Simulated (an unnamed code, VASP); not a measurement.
**Ag: VASP beside the unnamed code**

```
CELL_PARAMETERS angstrom
2.64708 0.00000 0.00000
0.00000 2.64708 0.00000
0.00000 0.00000 2.64708
ATOMIC_POSITIONS crystal
Ag 0.00000 0.00000 0.00000
```

Alike in both runs: task single point; functional LDA; k mesh 12 × 12 × 12; occupations fermi-dirac, width 0.1 eV; non-collinear spin, spin-orbit coupling.

```csv
,VASP,unnamed code
version,VASP 6.6.1,unnamed code
potentials or method,"VASP PAW LDA potentials, release 64 (Ag), cutoff 520 eV","plane waves (420 eV) with PAW, fully relativistic with spin-orbit coupling"
valence electrons in the cell,11,19
```

|  | VASP | unnamed code | unnamed code less VASP |
| --- | --- | --- | --- |
| net moment per atom (μB) | 0.00 | 0.00 | 0.000 |

LDA's correlation is that of Perdew and Zunger in VASP and of Perdew and Wang (1992) in the unnamed code. VASP's potentials hold 11 valence electrons a cell and the unnamed code's 19, so a difference there can come from the potentials and not from the codes.
